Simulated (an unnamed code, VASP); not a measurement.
# Two plane-wave programs on Na3OsRu

Contents of INCAR:

```
SYSTEM = Na3OsRu
PREC     = Accurate       ! precision mode
ENCUT    = 600            ! plane-wave cutoff, eV
EDIFF    = 1E-6           ! SCF threshold, eV
ISMEAR   = 0              ! smearing method
SIGMA    = 0.1            ! smearing width, eV
LREAL    = .False.        ! projectors in reciprocal space
LASPH    = .True.         ! aspherical terms in the spheres
NELM     = 100            ! most SCF steps
ALGO     = Normal         ! electronic algorithm
ISIF     = 3              ! what is computed and relaxed
LWAVE    = .False.        ! write WAVECAR
LCHARG   = .False.        ! write CHGCAR
GGA      = PE             ! functional
IBRION   = 2              ! ionic algorithm
NSW      = 90             ! ionic steps
EDIFFG   = -0.04          ! ionic threshold
```

KPOINTS

```
regular mesh
0
Gamma
  6 6 4
  0 0 0
```

POSCAR

```
Na3OsRu
1.0
    5.1527161600      0.0000000000      0.0000000000
   -2.5763580800      4.4623830900      0.0000000000
    0.0000000000      0.0000000000      4.1710848300
Na Ru Os
3 1 1
Direct
    0.5000000000      0.0000000000      0.5000000000
    0.0000000000      0.5000000000      0.5000000000
    0.5000000000      0.5000000000      0.5000000000
    0.0000000000      0.0000000000      0.0000000000
    0.0000000000      0.0000000000      0.5000000000
```

Input for the unnamed code:

```yaml
crystal:
  lattice:
    - [5.15271616, 0.0, 0.0]
    - [-2.57635808, 4.46238309, 0.0]
    - [0.0, 0.0, 4.17108483]
  atoms:
    - { symbol: Na, position: [0.5, 0.0, 0.5] }
    - { symbol: Na, position: [0.0, 0.5, 0.5] }
    - { symbol: Na, position: [0.5, 0.5, 0.5] }
    - { symbol: Ru, position: [0.0, 0.0, 0.0] }
    - { symbol: Os, position: [0.0, 0.0, 0.5] }
basis:
  ecutwfc: 420
kpoints:
  mp_grid: { grid: [6, 6, 4] }
hamiltonian:
  xc: pbe
scf:
  occupations: { method: gaussian, width: 0.1 }
  lower_state_search: "off"
output:
  forces: true
  stress: true
  eigenvalues: true
relax:
  adjacent_minimum: "off"
  f_tol: 0.04
  max_steps: 70
  cell: { stress_tol: 0.4 }
```

Alike in both runs: task relaxation of cell and atoms; functional PBE; k mesh 6 × 6 × 4; occupations gaussian, width 0.1 eV; no spin polarisation.

|  | VASP | unnamed code |
| --- | --- | --- |
| version | VASP 6.6.1 | unnamed code |
| potentials or method | VASP PAW PBE potentials, release 64 (Na_pv, Ru_pv, Os), cutoff 600 eV | scalar-relativistic, plane waves, PAW |
| valence electrons in the cell | 43 | 59 |

```tsv
	VASP	unnamed code	unnamed code less VASP
gap on the k mesh at the Fermi level, each at its own relaxed structure (eV)	none	none	-
relaxed volume (Å³/atom)	29.74	29.84	+0.108
relaxed cell length with the largest relative difference (Å)	6.147	6.162	+0.0152
```

A gap of «none» marks a metal or a gap that the smearing closes. VASP's potentials hold 43 valence electrons a cell and the unnamed code's 59, so a difference there can come from the potentials and not from the codes.

The k mesh is coarse, so the values compare programs but aren't converged. Spin-orbit coupling is off throughout. Noted on VASP's run: the volume moved by over 15 %.

Time and hardware:

- unnamed code: 103 s of wall time on 1 thread of an Intel Xeon at 2.5 GHz (Skylake/Cascade Lake), started by `dft run input.yaml --threads 1 --pin off --max-ram 2560MiB --backend cpu --events-out ev --progress --plain --runs-dir out`.

Each time is that of a single run on a host shared with other jobs, which can slow it. The unnamed code's time covers its whole relaxation, of 10 steps. The unnamed code was a development build. These times show the scale of the cost.
